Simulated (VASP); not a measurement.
Here is a VASP 6.6.1 calculation.

Contents of POSCAR:

```
NiO
1.0
    0.0000000000      2.1092100000      2.1092100000
    2.1092100000      0.0000000000      2.1092100000
    2.1092100000      2.1092100000      0.0000000000
Ni O
1 1
Direct
    0.0000000000      0.0000000000      0.0000000000
    0.5000000000      0.5000000000      0.5000000000
```

File INCAR.step1:

```
  ALGO = Normal
  EDIFF = 1E-5
  ENCUT = 660
  GGA = PE
  GGA_COMPAT = F
  ISMEAR = -1
  LASPH = T
  LCHARG = F
  LREAL = F
  LWAVE = T
  NBANDS = 15
  NELM = 120
  PREC = Accurate
  SIGMA = 0.1
```

Contents of INCAR.step2:

```
  ALGO = Normal
  EDIFF = 1E-6
  ENCUT = 660
  GGA_COMPAT = F
  ISIF = 2
  ISMEAR = -1
  ISTART = 1
  LASPH = T
  LCHARG = F
  LMIXTAU = T
  LREAL = F
  LWAVE = F
  METAGGA = R2SCAN
  NBANDS = 15
  NELM = 120
  PREC = Accurate
  SIGMA = 0.1
```

The input KPOINTS:

```
k-points
0
Gamma
  2 2 2
```

Potentials or basis: VASP PAW PBE potentials, release 64 (Ni, O).

The run is started by

```console
$ cat potpaw_PBE.64/Ni/POTCAR potpaw_PBE.64/O/POTCAR > POTCAR
$ cp INCAR.step1 INCAR
$ mpirun -np 1 vasp_std > vasp.out
$ cp INCAR.step2 INCAR
$ mpirun -np 1 vasp_std > vasp.out
```

Problem. Predict the pressure.

Solution. -21.9 GPa.

Problem. What does it give for the band gap on the k mesh?

Solution. Zero (band 8 reaches 8.88 eV, above the bottom of band 9 at 6.26 eV).

Caveat: the k points lie up to 1.29 Å⁻¹ apart; the PAW data sets were made with another functional, which shifts forces and pressure a little; the run has no spin polarisation; semilocal functionals often make such compounds metallic where correlation or magnetic order opens a gap, which also shifts bond lengths. Spin polarisation is off, so any magnetic state and its effect on volume and gap are missing.

The r2SCAN single point behind this (2 atoms in its input) took 41 s (wall time) on one MPI rank of Intel Xeon Platinum 8259CL (Skylake/Cascade Lake). The host was shared with other jobs.
